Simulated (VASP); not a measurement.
# Si7Mo (I-4m2) in VASP: single point with PBE

Aim: the single point of Si7Mo with PBE.

Program: VASP 6.6.1. These are calculated values, not measurements. Logs are shortened: lines on timing, memory, paths and dates and some standing lists are left out, and cuts for length are marked.

## (1) The cell of the first run

Symmetry: I-4m2, No. 119, tetragonal system. Conventional cell: a = 5.929 Å, b = 5.929 Å, c = 8.372 Å, α = 90.00°, β = 90.00°, γ = 90.00°. Within 3.2 Å of Si (site symmetry 2) lie 1 Mo at 2.45 Å and 6 Si at 2.47 to 2.98 Å. Si (site symmetry -4m2) has 12 Si at 2.98 Å and 4 Mo at 3.63 Å within 3.9 Å. Si (site symmetry 2mm) has 1 Mo at 2.44 Å and 6 Si at 2.47 to 2.98 Å within 3.2 Å. Within 3.2 Å of Mo (site symmetry -4m2) lie 6 Si at 2.44 to 2.45 Å.

The cell was generated, and may not be a known phase.

## (2) Single point, PBE

INCAR

```
  PREC = Accurate
  ENCUT = 500
  EDIFF = 1E-6
  ISMEAR = 0
  SIGMA = 0.2
  LREAL = F
  LASPH = T
  NELM = 120
  ALGO = Normal
  ISIF = 2
  LWAVE = F
  LCHARG = F
  GGA = PE
  NBANDS = 31
  GGA_COMPAT = F
```

KPOINTS

```
Automatic mesh
0
Gamma
  4 4 4
```

POSCAR

```
Si7Mo
1.0
   -2.9643238516      2.9643238516      4.1858703973
    2.9643238516     -2.9643238516      4.1858703973
    2.9643238516      2.9643238516     -4.1858703973
Si Mo
7 1
Direct
    0.7917415632      0.7917415632      0.5834831264
    0.2082584368      0.2082584368      0.4165168736
    0.2082584368      0.7917415632      0.0000000000
    0.7917415632      0.2082584368      0.0000000000
    0.7500000000      0.2500000000      0.5000000000
    0.2081803454      0.2081803454      0.0000000000
    0.7918196546      0.7918196546      0.0000000000
    0.5000000000      0.5000000000      0.0000000000
```

Potentials or basis: VASP PAW PBE potentials, release 64 (Si, Mo_sv).

Command:

```bash
$ cat potpaw_PBE.64/Si/POTCAR potpaw_PBE.64/Mo_sv/POTCAR > POTCAR
$ mpirun -np 1 vasp_std > vasp.out
```

OUTCAR:

```text
PREC = Accurate
   ENCUT = 500
   EDIFF = 1E-6
   ISMEAR = 0
   LREAL = F
   LASPH = T
   NELM = 120
   ISIF = 2
   GGA = PE

 ion  position               nearest neighbor table
   1  0.792  0.792  0.583-   8 2.45   7 2.47   6 2.47   4 2.47   3 2.47   5 2.98   5 2.98
   2  0.208  0.208  0.417-   8 2.45   6 2.47   7 2.47   3 2.47   4 2.47   5 2.98   5 2.98
   3  0.208  0.792  0.000-   8 2.45   7 2.47   6 2.47   2 2.47   1 2.47   5 2.98   5 2.98
   4  0.792  0.208  0.000-   8 2.45   7 2.47   6 2.47   2 2.47   1 2.47   5 2.98   5 2.98
   5  0.750  0.250  0.500-   1 2.98   3 2.98   1 2.98   2 2.98   4 2.98   4 2.98   2 2.98   3 2.98
                             7 2.98   6 2.98   7 2.98   6 2.98
   6  0.208  0.208  0.000-   8 2.44   2 2.47   3 2.47   4 2.47   1 2.47   5 2.98   5 2.98
   7  0.792  0.792  0.000-   8 2.44   2 2.47   3 2.47   4 2.47   1 2.47   5 2.98   5 2.98
   8  0.500  0.500  0.000-   6 2.44   7 2.44   4 2.45   1 2.45   3 2.45   2 2.45

  LATTYP: Found a body centered tetragonal cell.
 ALAT       =     5.9286477032
 C/A-ratio  =     1.4120826896

  Lattice vectors:

 A1 = (  -2.9643238516,   2.9643238516,   4.1858703973)
 A2 = (   2.9643238516,  -2.9643238516,   4.1858703973)
 A3 = (   2.9643238516,   2.9643238516,  -4.1858703973)

Analysis of symmetry for initial positions (statically):
=====================================================================
 Subroutine PRICEL returns:
 Original cell was already a primitive cell.

 Routine SETGRP: Setting up the symmetry group for a
 body centered tetragonal supercell.

 Subroutine GETGRP returns: Found  8 space group operations
 (whereof  8 operations were pure point group operations)
 out of a pool of 16 trial point group operations.

The static configuration has the point symmetry D_2d.

Analysis of symmetry for dynamics (positions and initial velocities):
=====================================================================
 Subroutine PRICEL returns:
 Original cell was already a primitive cell.

 Routine SETGRP: Setting up the symmetry group for a
 body centered tetragonal supercell.

 Subroutine GETGRP returns: Found  8 space group operations
 (whereof  8 operations were pure point group operations)
 out of a pool of 16 trial point group operations.

The dynamic configuration has the point symmetry D_2d.

 Subroutine INISYM returns: Found  8 space group operations
 (whereof  8 operations are pure point group operations),
 and found     1 'primitive' translations

----------------------------------------------------------------------------------------

                                     Primitive cell

  volume of cell :     147.1286

  direct lattice vectors                    reciprocal lattice vectors
    -2.964323852  2.964323852  4.185870397     0.000000000  0.168672529  0.119449470
     2.964323852 -2.964323852  4.185870397     0.168672529  0.000000000  0.119449470
     2.964323852  2.964323852 -4.185870397     0.168672529  0.168672529  0.000000000

  length of vectors
     5.924182878  5.924182878  5.924182878     0.206684779  0.206684779  0.238538978

  position of ions in fractional coordinates (direct lattice)
     0.791741563  0.791741563  0.583483126
     0.208258437  0.208258437  0.416516874
     0.208258437  0.791741563  0.000000000
     0.791741563  0.208258437  0.000000000
     0.750000000  0.250000000  0.500000000
     0.208180345  0.208180345  0.000000000
     0.791819655  0.791819655  0.000000000
     0.500000000  0.500000000  0.000000000

  ion indices of the primitive-cell ions
   primitive index   ion index
                 1           1
                 2           2
                 3           3
                 4           4
                 5           5
                 6           6
                 7           7
                 8           8

----------------------------------------------------------------------------------------

 KPOINTS: Automatic mesh

Automatic generation of k-mesh.
 Grid dimensions read from file:
 generate k-points for:    4    4    4

 Generating k-lattice:

  Cartesian coordinates                     Fractional coordinates (reciprocal lattice)
     0.000000000  0.042168132  0.029862367     0.250000000 -0.000000000  0.000000000
     0.042168132  0.000000000  0.029862367    -0.000000000  0.250000000  0.000000000
     0.042168132  0.042168132  0.000000000     0.000000000  0.000000000  0.250000000

  Length of vectors
     0.051671195  0.051671195  0.059634744

  Shift w.r.t. Gamma in fractional coordinates (k-lattice)
     0.000000000  0.000000000  0.000000000

 Subroutine IBZKPT returns following result:
 ===========================================

 Found     13 irreducible k-points:

 Following reciprocal coordinates:
            Coordinates               Weight
  0.000000  0.000000  0.000000      1.000000
  0.250000  0.000000  0.000000      8.000000
  0.500000  0.000000  0.000000      4.000000
  0.250000  0.250000  0.000000      8.000000
  0.500000  0.250000  0.000000     16.000000
 -0.250000  0.250000  0.000000      4.000000
  0.500000  0.500000  0.000000      2.000000
  0.250000  0.250000  0.250000      2.000000
 -0.250000  0.250000  0.250000      4.000000
  0.500000  0.500000  0.250000      4.000000
 -0.250000  0.500000  0.250000      8.000000
 -0.250000 -0.250000  0.250000      2.000000
  0.500000  0.500000  0.500000      1.000000
   k-points           NKPTS =     13   k-points in BZ     NKDIM =     13   number of bands    NBANDS=     31
   number of dos      NEDOS =    301   number of ions     NIONS =      8
   total plane-waves  NPLWV = 110592
   dimension x,y,z NGX =    48 NGY =   48 NGZ =   48
   dimension x,y,z NGXF=    96 NGYF=   96 NGZF=   96
   ions per type =               7   1
   NGX,Y,Z   is equivalent  to a cutoff of  13.47, 13.47, 13.47 a.u.
   NGXF,Y,Z  is equivalent  to a cutoff of  26.94, 26.94, 26.94 a.u.
 SYSTEM =  unknown system
   PREC   = accura    normal or accurate (medium, high low for compatibility)
   ISTART =      0    job   : 0-new  1-cont  2-samecut
   ICHARG =      2    charge: 1-file 2-atom 10-const
   ISPIN  =      1    spin polarized calculation?
   LNONCOLLINEAR =      F non collinear calculations
   LSORBIT =      F    spin-orbit coupling
   LASPH  =      T    aspherical Exc in radial PAW
   ENCUT  =  500.0 eV  36.75 Ry    6.06 a.u.  10.80 10.80 10.80*2*pi/ulx,y,z
   NELM   =    120;   NELMIN=  2; NELMDL= -5     # of ELM steps
   EDIFF  = 0.1E-05   stopping-criterion for ELM
   LREAL  =      F    real-space projection
   EDIFFG = 0.1E-04   stopping-criterion for IOM
   NSW    =      0    number of steps for IOM
   IBRION =     -1    ionic relax: 0-MD 1-quasi-New 2-CG
   NFREE  =      0    steps in history (QN), initial steepest desc. (CG)
   ISIF   =      2    stress and relaxation
   ISYM   =      2    0-nonsym 1-usesym 2-fastsym
   POTIM  = 0.5000    time-step for ionic-motion
   TEBEG  =    0.0;   TEEND  =   0.0 temperature during run
   PSTRESS=    0.0 pullay stress
   NELECT =      42.0000    total number of electrons
   NUPDOWN=      -1.0000    fix difference up-down
   EMIN   =  10.00;   EMAX   =-10.00  energy-range for DOS
   EFERMI =   0.00;   METHOD = LEGACY
   ISMEAR =     0;   SIGMA  =   0.20  broadening in eV -4-tet -1-fermi 0-gaus
   EFERMI_NEDOS =   21; number of points for ismear=-14 and -15
   IALGO  =     38    algorithm
   IMIX   =      4    mixing-type and parameters
     AMIX     =   0.40;   BMIX     =  1.00
     AMIX_MAG =   1.60;   BMIX_MAG =  1.00
  volume/ion in A,a.u.               =      18.39       124.11
  Fermi-wavevector in a.u.,A,eV,Ry     =   1.077934  2.037000 15.809182  1.161942
  Thomas-Fermi vector in A             =   2.213859
   LORBIT       =      0    0 simple, 1 ext, 2 COOP (PROOUT), +10 PAW based schemes
   GGA     = PE    functional components
   LHFCALC =     F    Hartree Fock is set to
   AEXX    =    0.0000 exact exchange contribution
   IVDW    =     0    specifies the selected vdW correction
   LEPSILON=     F    determine dielectric tensor
   LRPA    =     F    only Hartree local field effects (RPA)
 non-spin polarized calculation
 Gauss-broadening in eV      SIGMA  =   0.20
  energy-cutoff  :      500.00
  volume of cell :      147.13
 maximum number of plane-waves:      3750
 NGX is ok and might be reduce to    48

 number of electron      42.0000002 magnetization

 Free energy of the ion-electron system (eV)
  ---------------------------------------------------
  ext. energy  EPLUGINS =         0.00000000
  ---------------------------------------------------
  free energy    TOTEN  =       -45.55146877 eV

  energy without entropy =      -45.52016536  energy(sigma->0) =      -45.53581706

 E-fermi :   7.4413     XC(G=0): -10.1484

 val. band max:        7.4391297918   @ k =   0.2500   0.2500   0.2500
 cond. band min:       7.4428790049   @ k =   0.5000   0.5000   0.2500
 fundamental gap:      0.0037492131
 Fermi energy:         7.4412814507

 k-point     1 :       0.0000    0.0000    0.0000
  band No.  band energies     occupation
      1     -52.9064      2.00000
      2     -27.1035      2.00000
      3     -27.1035      2.00000
      4     -27.1030      2.00000
      5      -5.8439      2.00000
      6      -0.6153      2.00000
[... 23 lines left out ...]
     30      10.0711      0.00000
     31      13.4908      0.00000

 k-point     2 :       0.2500    0.0000    0.0000
  band No.  band energies     occupation
      1     -52.9064      2.00000
      2     -27.1036      2.00000
      3     -27.1035      2.00000
      4     -27.1031      2.00000
      5      -5.6158      2.00000
      6      -2.1128      2.00000
[... 23 lines left out ...]
     30      10.7735      0.00000
     31      12.5869      0.00000

 k-point     3 :       0.5000    0.0000    0.0000
  band No.  band energies     occupation
      1     -52.9064      2.00000
      2     -27.1037      2.00000
      3     -27.1035      2.00000
      4     -27.1031      2.00000
      5      -5.3032      2.00000
      6      -2.9470      2.00000
[... 329 lines left out ...]
     30      11.5003      0.00000
     31      12.6443      0.00000

 k-point    13 :       0.5000    0.5000    0.5000
  band No.  band energies     occupation
      1     -52.9064      2.00000
      2     -27.1036      2.00000
      3     -27.1036      2.00000
      4     -27.1032      2.00000
      5      -5.1731      2.00000
      6      -2.8286      2.00000
[... 23 lines left out ...]
     30      10.8004      0.00000
     31      10.8004      0.00000

------------------------ aborting loop because EDIFF is reached ----------------------------------------

  FORCE on cell =-STRESS in cart. coord.  units (eV):
  Direction    XX          YY          ZZ          XY          YZ          ZX
  --------------------------------------------------------------------------------------
  -------------------------------------------------------------------------------------
  Total       -0.0069005     -0.0069005      0.2967294      0.0000000      0.0000000      0.0000000
  in kB       -0.0751438     -0.0751438      3.2312766      0.0000000      0.0000000      0.0000000
  external PRESSURE =       1.0269963 kB  Pullay stress =       0.0000000 kB

 VOLUME and BASIS-vectors are now :
 -----------------------------------------------------------------------------
  energy-cutoff  :      500.00
  volume of cell :      147.13
      direct lattice vectors                 reciprocal lattice vectors
    -2.964323852  2.964323852  4.185870397     0.000000000  0.168672529  0.119449470
     2.964323852 -2.964323852  4.185870397     0.168672529  0.000000000  0.119449470
     2.964323852  2.964323852 -4.185870397     0.168672529  0.168672529  0.000000000

 POSITION                                       TOTAL-FORCE (eV/Angst)
 -----------------------------------------------------------------------------------
      1.72963      1.72963      4.18587         0.023827      0.023827     -0.000000
      1.23469      1.23469      0.00000        -0.023827     -0.023827      0.000000
      1.72963     -1.72963      4.18587         0.023827     -0.023827      0.000000
     -1.72963      1.72963      4.18587        -0.023827      0.023827      0.000000
     -0.00000      2.96432      2.09294         0.000000      0.000000      0.000000
      0.00000      0.00000      1.74283        -0.000000      0.000000     -0.035435
      0.00000      0.00000      6.62891        -0.000000     -0.000000      0.035435
      0.00000      0.00000      4.18587        -0.000000      0.000000      0.000000
 -----------------------------------------------------------------------------------
    total drift:                                0.000000     -0.000000      0.000000

  FREE ENERGIE OF THE ION-ELECTRON SYSTEM (eV)
  ---------------------------------------------------
  free  energy   TOTEN  =       -45.5514687655 eV

  energy  without entropy=      -45.5201653640  energy(sigma->0) =      -45.53581706
```

Wall time 1.9 min (1 thread of Intel Xeon (Emerald Rapids), shared host); peak memory 0.33 GiB.

Results:

```
Free energy            : -45.5515 eV
Pressure               : 0.1 GPa
Largest force          : 0.035 eV/Å
Band gap on the k mesh : zero (bands 21 and 22 overlap by 0.29 eV)
```

Forces in eV/Å, atoms in the order of the input:
```
Si   0.024  0.024  0.000
Si  -0.024 -0.024  0.000
Si   0.024 -0.024  0.000
Si  -0.024  0.024  0.000
Si   0.000  0.000  0.000
Si   0.000  0.000 -0.035
Si   0.000  0.000  0.035
Mo   0.000  0.000  0.000
```

Levels at points of the mesh, in eV from the Fermi level:
```tsv
k point	band 18	band 19	band 20	band 21	band 22	band 23	band 24	band 25
(0.00, 0.00, 0.00)	-2.76	0.03	0.03	0.03	0.63	0.64	2.23	2.56
(0.50, 0.00, 0.00)	-2.47	-2.47	-2.23	-0.85	0.79	1.43	1.43	2.75
(0.50, 0.50, 0.00)	-1.58	-1.58	-0.76	-0.36	-0.21	0.33	0.43	0.43
(0.50, 0.50, 0.50)	-1.58	-1.58	-0.74	-0.36	-0.22	0.33	0.44	0.44
```
